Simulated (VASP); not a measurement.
# HfTe2 in VASP: further runs

The runs below take HfTe2 through single point, with PBE+D3(BJ).

Program: VASP 6.6.1. These are calculated values, not measurements. Logs are shortened: lines on timing, memory, paths and dates and some standing lists are left out, and cuts for length are marked.

## (1) The cell of the first run

The cell holds a slab with vacuum, 6 atoms: a = 3.905 Å, b = 3.905 Å, c = 24.680 Å, α = 90.00°, β = 90.00°, γ = 120.00°.

## (2) Single point, PBE+D3(BJ)

INCAR reads:

```
  PREC = Accurate
  ENCUT = 400
  EDIFF = 1E-6
  ISMEAR = 0
  SIGMA = 0.1
  LREAL = False
  LASPH = True
  NELM = 120
  ALGO = Normal
  ISIF = 2
  LWAVE = False
  LCHARG = True
  LDIPOL = True
  IDIPOL = 3
  DIPOL = 0.5 0.5 0.407
  GGA = PE
  IVDW = 12
  LELF = True
  LVHAR = True
  LVACPOTAV = True
  NBANDS = 31
  GGA_COMPAT = False
  NELMDL = -8
```

KPOINTS reads:

```
regular mesh
0
Gamma
  9 9 1
```

POSCAR reads:

```
HfTe2
1.0
    3.9048264676      0.0000000000      0.0000000000
   -1.9524132338      3.3816789183      0.0000000000
    0.0000000000      0.0000000000     24.6799808171
Hf Te
2 4
Direct
    0.0000000000      0.0000000000      0.2550648338
    0.0000000000      0.0000000000      0.5597648440
    0.3333333333      0.6666666667      0.3277956522
    0.6666666667      0.3333333333      0.1823340153
    0.3333333333      0.6666666667      0.6324956625
    0.6666666667      0.3333333333      0.4870340256
```

Potentials or basis: VASP PAW PBE potentials, release 64 (Hf_pv, Te).

The run is started by

```
cat potpaw_PBE.64/Hf_pv/POTCAR potpaw_PBE.64/Te/POTCAR > POTCAR
mpirun -np 1 vasp_std > vasp.out
```

OUTCAR:

```text
PREC = Accurate
   ENCUT = 400
   EDIFF = 1E-6
   ISMEAR = 0
   LREAL = False
   LASPH = True
   NELM = 120
   ISIF = 2
   GGA = PE
   IVDW = 12
   NELMDL = -8
 IVDW          = 12

 ion  position               nearest neighbor table
   1  0.000  0.000  0.255-   3 2.88   3 2.88   3 2.88   4 2.88   4 2.88   4 2.88
   2  0.000  0.000  0.560-   6 2.88   6 2.88   6 2.88   5 2.88   5 2.88   5 2.88
   3  0.333  0.667  0.328-   1 2.88   1 2.88   1 2.88
   4  0.667  0.333  0.182-   1 2.88   1 2.88   1 2.88
   5  0.333  0.667  0.632-   2 2.88   2 2.88   2 2.88
   6  0.667  0.333  0.487-   2 2.88   2 2.88   2 2.88

  LATTYP: Found a hexagonal cell.
 ALAT       =     3.9048264676
 C/A-ratio  =     6.3203783886

  Lattice vectors:

 A1 = (   3.9048264676,   0.0000000000,   0.0000000000)
 A2 = (  -1.9524132338,   3.3816789183,   0.0000000000)
 A3 = (   0.0000000000,   0.0000000000,  24.6799808171)

Analysis of symmetry for initial positions (statically):
=====================================================================
 Subroutine PRICEL returns:
 Original cell was already a primitive cell.

 Routine SETGRP: Setting up the symmetry group for a
 hexagonal supercell.

 Subroutine GETGRP returns: Found 12 space group operations
 (whereof  6 operations were pure point group operations)
 out of a pool of 24 trial point group operations.

The static configuration has the point symmetry C_3v.
 The point group associated with its full space group is D_3d.

Analysis of symmetry for dynamics (positions and initial velocities):
=====================================================================
 Subroutine PRICEL returns:
 Original cell was already a primitive cell.

 Routine SETGRP: Setting up the symmetry group for a
 hexagonal supercell.

 Subroutine GETGRP returns: Found 12 space group operations
 (whereof  6 operations were pure point group operations)
 out of a pool of 24 trial point group operations.

The dynamic configuration has the point symmetry C_3v.
 The point group associated with its full space group is D_3d.

 Subroutine INISYM returns: Found 12 space group operations
 (whereof  6 operations are pure point group operations),
 and found     1 'primitive' translations

----------------------------------------------------------------------------------------

                                     Primitive cell

  volume of cell :     325.8959

  direct lattice vectors                    reciprocal lattice vectors
     3.904826468  0.000000000  0.000000000     0.256093327  0.147855551  0.000000000
    -1.952413234  3.381678918  0.000000000     0.000000000  0.295711102  0.000000000
     0.000000000  0.000000000 24.679980817     0.000000000  0.000000000  0.040518670

  length of vectors
     3.904826468  3.904826468 24.679980817     0.295711102  0.295711102  0.040518670

  position of ions in fractional coordinates (direct lattice)
     0.000000000  0.000000000  0.255064834
     0.000000000  0.000000000  0.559764844
     0.333333333  0.666666667  0.327795652
     0.666666667  0.333333333  0.182334015
     0.333333333  0.666666667  0.632495662
     0.666666667  0.333333333  0.487034026

  ion indices of the primitive-cell ions
   primitive index   ion index
                 1           1
                 2           2
                 3           3
                 4           4
                 5           5
                 6           6

----------------------------------------------------------------------------------------

 KPOINTS: regular mesh

Automatic generation of k-mesh.
 Grid dimensions read from file:
 generate k-points for:    9    9    1

 Generating k-lattice:

  Cartesian coordinates                     Fractional coordinates (reciprocal lattice)
     0.028454814  0.016428395  0.000000000     0.111111111 -0.000000000  0.000000000
     0.000000000  0.032856789  0.000000000     0.000000000  0.111111111  0.000000000
     0.000000000  0.000000000  0.040518670     0.000000000  0.000000000  1.000000000

  Length of vectors
     0.032856789  0.032856789  0.040518670

  Shift w.r.t. Gamma in fractional coordinates (k-lattice)
     0.000000000  0.000000000  0.000000000

 Subroutine IBZKPT returns following result:
 ===========================================

 Found     12 irreducible k-points:

 Following reciprocal coordinates:
            Coordinates               Weight
  0.000000  0.000000  0.000000      1.000000
  0.111111 -0.000000  0.000000      6.000000
  0.222222  0.000000  0.000000      6.000000
  0.333333 -0.000000  0.000000      6.000000
  0.444444  0.000000  0.000000      6.000000
  0.111111  0.111111  0.000000      6.000000
  0.222222  0.111111  0.000000     12.000000
  0.333333  0.111111  0.000000     12.000000
  0.444444  0.111111  0.000000      6.000000
  0.222222  0.222222  0.000000      6.000000
  0.333333  0.222222  0.000000     12.000000
  0.333333  0.333333  0.000000      2.000000
   k-points           NKPTS =     12   k-points in BZ     NKDIM =     12   number of bands    NBANDS=     31
   number of dos      NEDOS =    301   number of ions     NIONS =      6
   total plane-waves  NPLWV = 127008
   dimension x,y,z NGX =    28 NGY =   28 NGZ =  162
   dimension x,y,z NGXF=    56 NGYF=   56 NGZF=  324
   ions per type =               2   4
   NGX,Y,Z   is equivalent  to a cutoff of  11.92, 11.92, 10.91 a.u.
   NGXF,Y,Z  is equivalent  to a cutoff of  23.84, 23.84, 21.82 a.u.
 SYSTEM =  unknown system
   PREC   = accura    normal or accurate (medium, high low for compatibility)
   ISTART =      0    job   : 0-new  1-cont  2-samecut
   ICHARG =      2    charge: 1-file 2-atom 10-const
   ISPIN  =      1    spin polarized calculation?
   LNONCOLLINEAR =      F non collinear calculations
   LSORBIT =      F    spin-orbit coupling
   LASPH  =      T    aspherical Exc in radial PAW
   ENCUT  =  400.0 eV  29.40 Ry    5.42 a.u.   6.37  6.37 40.25*2*pi/ulx,y,z
   NELM   =    120;   NELMIN=  2; NELMDL= -8     # of ELM steps
   EDIFF  = 0.1E-05   stopping-criterion for ELM
   LREAL  =      F    real-space projection
   EDIFFG = 0.1E-04   stopping-criterion for IOM
   NSW    =      0    number of steps for IOM
   IBRION =     -1    ionic relax: 0-MD 1-quasi-New 2-CG
   NFREE  =      0    steps in history (QN), initial steepest desc. (CG)
   ISIF   =      2    stress and relaxation
   ISYM   =      2    0-nonsym 1-usesym 2-fastsym
   POTIM  = 0.5000    time-step for ionic-motion
   TEBEG  =    0.0;   TEEND  =   0.0 temperature during run
   PSTRESS=    0.0 pullay stress
   NELECT =      44.0000    total number of electrons
   NUPDOWN=      -1.0000    fix difference up-down
   EMIN   =  10.00;   EMAX   =-10.00  energy-range for DOS
   EFERMI =   0.00;   METHOD = LEGACY
   ISMEAR =     0;   SIGMA  =   0.10  broadening in eV -4-tet -1-fermi 0-gaus
   EFERMI_NEDOS =   21; number of points for ismear=-14 and -15
   IALGO  =     38    algorithm
   IMIX   =      4    mixing-type and parameters
     AMIX     =   0.40;   BMIX     =  1.00
     AMIX_MAG =   1.60;   BMIX_MAG =  1.00
  volume/ion in A,a.u.               =      54.32       366.54
  Fermi-wavevector in a.u.,A,eV,Ry     =   0.839846  1.587078  9.596740  0.705341
  Thomas-Fermi vector in A             =   1.954131
   LORBIT       =      0    0 simple, 1 ext, 2 COOP (PROOUT), +10 PAW based schemes
   GGA     = PE    functional components
   LHFCALC =     F    Hartree Fock is set to
   AEXX    =    0.0000 exact exchange contribution
   IVDW    =    12    specifies the selected vdW correction
   LEPSILON=     F    determine dielectric tensor
   LRPA    =     F    only Hartree local field effects (RPA)
 non-spin polarized calculation
 Gauss-broadening in eV      SIGMA  =   0.10
  energy-cutoff  :      400.00
  volume of cell :      325.90
 maximum number of plane-waves:      5955
 NGX is ok and might be reduce to    28
   NGX = 13   NGY = 13   NGZ = 81

 dipolmoment           0.000000      0.000000      0.000219 electrons x Angstroem

 number of electron      44.0000003 magnetization

 dipolmoment           0.000000      0.000000     -0.000015 electrons x Angstroem

 Free energy of the ion-electron system (eV)
  ---------------------------------------------------
  ext. energy  EPLUGINS =         0.00000000
  ---------------------------------------------------
  free energy    TOTEN  =       -37.32732131 eV

  energy without entropy =      -37.31333180  energy(sigma->0) =      -37.32032655

 E-fermi :   0.8871     XC(G=0):  -5.8140

 val. band max:        0.8448300026   @ k =   0.1111  -0.0000   0.0000
 cond. band min:       0.9317305539   @ k =   0.4444   0.0000   0.0000
 fundamental gap:      0.0869005513
 Fermi energy:         0.8870609876

 k-point     1 :       0.0000    0.0000    0.0000
  band No.  band energies     occupation
      1     -30.5769      2.00000
      2     -30.5769      2.00000
      3     -30.5768      2.00000
      4     -30.5768      2.00000
      5     -30.5727      2.00000
      6     -30.5726      2.00000
[... 23 lines left out ...]
     30       5.0836      0.00000
     31       5.0928      0.00000

 k-point     2 :       0.1111   -0.0000    0.0000
  band No.  band energies     occupation
      1     -30.5862      2.00000
      2     -30.5862      2.00000
      3     -30.5790      2.00000
      4     -30.5790      2.00000
      5     -30.5706      2.00000
      6     -30.5706      2.00000
[... 23 lines left out ...]
     30       4.4666      0.00000
     31       4.9513      0.00000

 k-point     3 :       0.2222    0.0000    0.0000
  band No.  band energies     occupation
      1     -30.6097      2.00000
      2     -30.6096      2.00000
      3     -30.5845      2.00000
      4     -30.5844      2.00000
      5     -30.5654      2.00000
      6     -30.5654      2.00000
[... 295 lines left out ...]
     30       4.3350      0.00000
     31       4.9695      0.00000

 k-point    12 :       0.3333    0.3333    0.0000
  band No.  band energies     occupation
      1     -30.6316      2.00000
      2     -30.6316      2.00000
      3     -30.6315      2.00000
      4     -30.6315      2.00000
      5     -30.5530      2.00000
      6     -30.5529      2.00000
[... 23 lines left out ...]
     30       4.6839      0.00000
     31       4.9864      0.00000

------------------------ aborting loop because EDIFF is reached ----------------------------------------

 Edisp (eV)   -2.08536

 E8    (eV) :    -1.0321

  FORCE on cell =-STRESS in cart. coord.  units (eV):
  Direction    XX          YY          ZZ          XY          YZ          ZX
  --------------------------------------------------------------------------------------
  -------------------------------------------------------------------------------------
  Total      -0.28241    -0.28241    -1.27285    -0.00000     0.00000     0.00000
  in kB      -1.38839    -1.38839    -6.25759    -0.00000     0.00000     0.00000
  external pressure =       -3.01 kB  Pullay stress =        0.00 kB

 VOLUME and BASIS-vectors are now :
 -----------------------------------------------------------------------------
  energy-cutoff  :      400.00
  volume of cell :      325.90
      direct lattice vectors                 reciprocal lattice vectors
     3.904826468  0.000000000  0.000000000     0.256093327  0.147855551  0.000000000
    -1.952413234  3.381678918  0.000000000     0.000000000  0.295711102  0.000000000
     0.000000000  0.000000000 24.679980817     0.000000000  0.000000000  0.040518670

 POSITION                                       TOTAL-FORCE (eV/Angst)
 -----------------------------------------------------------------------------------
      0.00000      0.00000      6.29500        -0.000000      0.000000      0.056832
      0.00000      0.00000     13.81499        -0.000000     -0.000000     -0.056832
     -0.00000      2.25445      8.08999        -0.000000      0.000000      0.067901
      1.95241      1.12723      4.50000         0.000000      0.000000      0.045326
     -0.00000      2.25445     15.60998        -0.000000     -0.000000     -0.045326
      1.95241      1.12723     12.01999         0.000000     -0.000000     -0.067901
 -----------------------------------------------------------------------------------
    total drift:                               -0.000000     -0.000000     -0.000367

  FREE ENERGIE OF THE ION-ELECTRON SYSTEM (eV)
  ---------------------------------------------------
  free  energy   TOTEN  =       -39.4126783860 eV

  energy  without entropy=      -39.3986888688  energy(sigma->0) =      -39.40568363

 vacuum level on the upper side and lower side of the slab         5.637         5.637
```

It took 4.8 min on 1 thread of Intel Xeon 8481C, shared host; peak memory 0.38 GiB.

What came out:

| Quantity | Value |
| --- | --- |
| Free energy | -39.4127 eV |
| Largest force | 0.068 eV/Å |
| Band gap on the k mesh | zero (bands 22 and 23 overlap by 0.59 eV) |
| Dispersion energy per atom | -0.348 eV |

Forces on the atoms (eV/Å):
```
Hf   0.000  0.000  0.057
Hf   0.000  0.000 -0.057
Te   0.000  0.000  0.068
Te   0.000  0.000  0.045
Te   0.000  0.000 -0.045
Te   0.000  0.000 -0.068
```

Caveat: spin-orbit coupling is left out, which moves the levels of the heavy elements.

## (3) Single point, PBE+D3(BJ) (layers slid over each other)

INCAR reads:

```
SYSTEM = HfTe2
PREC     = Accurate       ! precision mode
ENCUT    = 400            ! plane-wave cutoff, eV
EDIFF    = 1E-6           ! SCF threshold, eV
ISMEAR   = 0              ! smearing method
SIGMA    = 0.1            ! smearing width, eV
LREAL    = .False.        ! projectors in reciprocal space
LASPH    = .True.         ! aspherical terms in the spheres
NELM     = 120            ! most SCF steps
ALGO     = Normal         ! electronic algorithm
ISIF     = 2              ! what is computed and relaxed
LWAVE    = .False.        ! write WAVECAR
LCHARG   = .False.        ! write CHGCAR
LDIPOL   = .True.       
IDIPOL   = 3            
DIPOL    = 0.5 0.5 0.416
GGA      = PE             ! functional
IVDW     = 12             ! dispersion correction
NBANDS   = 31             ! bands
GGA_COMPAT= .False.      
NELMDL   = -8
```

KPOINTS reads:

```
regular mesh
0
Gamma
  9 9 1
  0 0 0
```

POSCAR reads:

```
HfTe2
1.0
    3.9048264676      0.0000000000      0.0000000000
   -1.9524132338      3.3816789183      0.0000000000
    0.0000000000      0.0000000000     24.6799808171
Hf Te
2 4
Direct
    0.0000000000      0.0000000000      0.2550648338
    0.0000000000      0.0000000000      0.5759723121
    0.3333333333      0.6666666667      0.3277956522
    0.6666666667      0.3333333333      0.1823340153
    0.3333333333      0.6666666667      0.6487031305
    0.6666666667      0.3333333333      0.5032414936
```

Potentials or basis: VASP PAW PBE potentials, release 64 (Hf_pv, Te).

The run is started by

```
cat potpaw_PBE.64/Hf_pv/POTCAR potpaw_PBE.64/Te/POTCAR > POTCAR
mpirun -np 1 vasp_std > vasp.out
```

Wall time 3.5 min (1 thread of Intel Xeon 8481C, shared host); peak memory 0.38 GiB.

The run converged. Its results:

```yaml
Free_energy: -39.3498 eV
Largest_force: 0.055 eV/Å
Band_gap_on_the_k_mesh: zero (bands 22 and 23 overlap by 0.57 eV)
Dispersion_energy_per_atom: -0.338 eV
```

Forces in eV/Å, atoms in the order of the input:
```
Hf   0.000  0.000  0.038
Hf   0.000  0.000 -0.038
Te   0.000  0.000  0.055
Te   0.000  0.000  0.048
Te   0.000  0.000 -0.048
Te   0.000  0.000 -0.055
```

Levels at points of the mesh, in eV from the Fermi level:
```
           k point  band 20  band 21  band 22  band 23  band 24  band 25
(0.00, 0.00, 0.00)     0.52     0.53     0.53     0.89     1.03     1.03
```

Caveat: the cell differs from its parent crystal (layers slid over each other); spin-orbit coupling is left out, which moves the levels of the heavy elements.

## (4) Single point, PBE+D3(BJ) (layers slid over each other)

INCAR reads:

```
SYSTEM = HfTe2
PREC = Accurate
ENCUT = 400
EDIFF = 1E-6
ISMEAR = 0
SIGMA = 0.1
LREAL = .False.
LASPH = .True.
NELM = 120
ALGO = Normal
ISIF = 2
LWAVE = .False.
LCHARG = .False.
LDIPOL = .True.
IDIPOL = 3
DIPOL = 0.5 0.5 0.391
GGA = PE
IVDW = 12
NBANDS = 31
GGA_COMPAT = .False.
NELMDL = -8
```

KPOINTS reads:

```
Automatic mesh
0
Gamma
  9 9 1
  0 0 0
```

POSCAR reads:

```
HfTe2
1.0
    3.9048264676      0.0000000000      0.0000000000
   -1.9524132338      3.3816789183      0.0000000000
    0.0000000000      0.0000000000     24.6799808171
Hf Te
2 4
Direct
    0.0000000000      0.0000000000      0.2550648338
    0.3333333333     -0.3333333333      0.5273499080
    0.3333333333      0.6666666667      0.3277956522
    0.6666666667      0.3333333333      0.1823340153
    0.6666666667      0.3333333333      0.6000807264
    1.0000000000      0.0000000000      0.4546190895
```

The run is started by

```
cat potpaw_PBE.64/Hf_pv/POTCAR potpaw_PBE.64/Te/POTCAR > POTCAR
mpirun -np 1 vasp_std > vasp.out
```

Run time: 3.8 min. Hardware: 1 thread of Intel Xeon 8481C, shared host; peak memory 0.38 GiB.

It converged, with:

```yaml
Free_energy: -39.4749 eV
Largest_force: 0.143 eV/Å
Band_gap_on_the_k_mesh: zero (bands 22 and 23 overlap by 0.69 eV)
Dispersion_energy_per_atom: -0.371 eV
```

Forces in eV/Å, atoms in the order of the input:
```
Hf   0.000  0.000  0.034
Hf   0.000  0.000 -0.034
Te   0.000  0.000 -0.143
Te   0.000  0.000  0.029
Te   0.000  0.000 -0.029
Te   0.000  0.000  0.143
```

Levels at points of the mesh, in eV from the Fermi level:
| k point | band 18 | band 19 | band 20 | band 21 | band 22 | band 23 | band 24 | band 25 | band 26 | band 27 |
| --- | --- | --- | --- | --- | --- | --- | --- | --- | --- | --- |
| (0.00, 0.00, 0.00) | -0.71 | 0.42 | 0.42 | 0.58 | 0.58 | 0.94 | 1.04 | 1.04 | 1.05 | 1.05 |

Caveat: the cell differs from its parent crystal (layers slid over each other); spin-orbit coupling is left out, which moves the levels of the heavy elements.

## (5) Overview

| cell | gap on the mesh (eV) | largest force (eV/Å) |
| --- | --- | --- |
| as given, atomic positions A | none | 0.07 |
| as given, atomic positions B | none | 0.06 |
| as given, atomic positions C | none | 0.14 |

Alike in all rows: task single point; level PBE+D3(BJ); potentials or basis VASP PAW PBE potentials, release 64 (Hf_pv, Te); no spin polarisation; k mesh 9 × 9 × 1; cutoff (eV) 400; smearing gaussian 0.1 eV.

Caveats: spin-orbit coupling is left out, which moves the levels of the heavy elements.

Absolute energies hang on the potentials; compare differences alone.

The gap in the log of VASP goes by the Fermi energy; the results here count the filled bands.